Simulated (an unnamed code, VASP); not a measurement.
# AlN: VASP beside the unnamed code

INCAR

```
SYSTEM = AlN
ALGO = Normal
EDIFF = 1E-8
ENCUT = 520
GGA = CA
GGA_COMPAT = .FALSE.
ISIF = 2
ISMEAR = -1
LASPH = .TRUE.
LCHARG = .FALSE.
LEFG = .TRUE.
LREAL = .FALSE.
LWAVE = .FALSE.
NBANDS = 11
NELM = 120
PREC = Accurate
SIGMA = 0.01
```

The input KPOINTS:

```
k-points
0
G
  12 12 12
  0 0 0
```

File POSCAR:

```
AlN
1.0
    0.0000000000      1.9384400000      1.9780000000
    1.9384400000      0.0000000000      1.9780000000
    1.9384400000      1.9384400000      0.0000000000
Al N
1 1
Direct
    0.0000000000      0.0000000000      0.0000000000
    0.5000000000      0.5000000000      0.5000000000
```

Input for the unnamed code:

```yaml
crystal:
  lattice:
    - [0.0, 1.93844, 1.978]
    - [1.93844, 0.0, 1.978]
    - [1.93844, 1.93844, 0.0]
  atoms:
    - { symbol: Al, position: [0.0, 0.0, 0.0] }
    - { symbol: "N", position: [0.5, 0.5, 0.5] }
kpoints:
  mp_grid: { grid: [12, 12, 12] }
scf:
  occupations: { method: fermi_dirac, width: 0.01 }
hamiltonian:
  xc: lda
  pseudopotentials: { kind: all_electron, datasets: crystal }
output:
  forces: true
  stress: true
  eigenvalues: true
  efg: { contact_densities: true }
```

Change from the starting cell: equal xx and yy strain of -2 %, crystal datasets.

Alike in both runs: task electric field gradients; functional LDA; k mesh 12 × 12 × 12; occupations fermi-dirac, width 0.01 eV; no spin polarisation.

|  | VASP | unnamed code |
| --- | --- | --- |
| version | VASP 6.6.1 | unnamed code |
| potentials or method | VASP PAW LDA potentials, release 64 (Al, N), cutoff 520 eV | all-electron PAW with datasets made for the crystal, scalar-relativistic |

```csv
,VASP,unnamed code,unnamed code less VASP
gap on the k mesh at the Fermi level (eV),4.83,4.85,+0.024
pressure (GPa),27.8,26.8,-1.00
"traceless stress, the component that is largest in VASP (GPa)",-6.48,-6.35,+0.128
size of Vzz on the site where it differs most (V/Å²),8.8,8.3,-0.50
```

LDA's correlation is that of Perdew and Zunger in VASP and of Perdew and Wang (1992) in the unnamed code. The unnamed code ran all-electron here, and VASP with PAW potentials.

How long it took:

|  | VASP | unnamed code |
| --- | --- | --- |
| wall time | not given | 6.6 s |
| run on | 1 core | 1 thread |
| processor | Intel Xeon 8259CL | Arm Neoverse V2 |
| launch command | `mpirun -np 1 vasp_std > vasp.out` | `dft run input.yaml --threads 1 --pin off --max-ram 3072MiB --backend cpu --events-out ev --progress --plain --runs-dir out` |

Each run was timed once on a shared host, so it is rough. A run may also have computed things that aren't shown. The unnamed code was a development build. These times show the scale of the cost.
